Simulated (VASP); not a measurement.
**Ge: single point with PBE**

Crystal: Ge.

```
CELL_PARAMETERS angstrom
0.00000 2.88078 2.88078
2.88078 0.00000 2.88078
2.88078 2.88078 0.00000
ATOMIC_POSITIONS crystal
Ge 0.00000 0.00000 0.00000
Ge 0.25000 0.25000 0.25000
```

* Program: VASP 6.6.1
* Task: single point
* Functional: PBE
* Potentials or basis: VASP PAW PBE potentials, release 64 (Ge_d)
* Cutoff: 500 eV
* k mesh: 12 × 12 × 12
* Occupations: gaussian, width 0.1 eV
* Spin: no spin polarisation

```yaml
Pressure: -0.1 GPa
Band_gap_on_the_k_mesh: zero (filled and empty bands touch)
```

Levels at points of the mesh, in eV from the Fermi level:
```tsv
k point	band 12	band 13	band 14	band 15	band 16	band 17
(0.00, 0.00, 0.00)	-0.43	0.02	0.02	0.02	2.55	2.55
(0.50, 0.00, 0.00)	-7.34	-1.30	-1.30	0.04	3.74	3.74
(0.50, 0.50, 0.00)	-8.67	-2.87	-2.87	0.84	0.84	9.09
```

Run time: 51 s on 1 thread of Intel Xeon 8481C, on a shared host, peak memory 0.2 GiB.

Caveat: semilocal functionals underestimate gaps, and a narrow one can read as zero.
